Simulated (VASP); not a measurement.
ZrS2, 3 atoms in the cell. It takes space group P-3m1 (No. 164, trigonal). Conventional cell: a = 3.691 Å, b = 3.691 Å, c = 6.041 Å, α = 90.00°, β = 90.00°, γ = 120.00°. Within 3.4 Å of Zr (site symmetry -3m) lie 6 S at 2.57 Å. Within 3.4 Å of S (site symmetry 3m) lie 3 Zr at 2.57 Å. 

| Item | Value |
| --- | --- |
| Program | VASP 6.6.1 |
| Task | single point |
| Functional | PBE |
| Potentials or basis | VASP PAW PBE potentials, release 64 (Zr_sv, S) |
| Cutoff | 500 eV |
| k mesh | 8 × 8 × 5 |
| Occupations | gaussian, width 0.028 eV |
| Spin | no spin polarisation |
| Dipole correction | no |
| Further INCAR settings | ALGO = Normal; EDIFF = 1e-06; NBANDS = 19 |

Potentials or basis: VASP PAW PBE potentials, release 64 (Zr_sv, S).

Command:

```console
$ cat potpaw_PBE.64/Zr_sv/POTCAR potpaw_PBE.64/S/POTCAR > POTCAR
$ mpirun -np 1 vasp_std > vasp.out
```

Hardware: 1 thread of Intel Xeon 6975P-C, on a shared host.

How long does it take, and how much memory?

Wall time 49 s on 1 thread of Intel Xeon 6975P-C, with other jobs on the host, peak memory 0.21 GiB. Counts: scf iterations 14, k points 40.
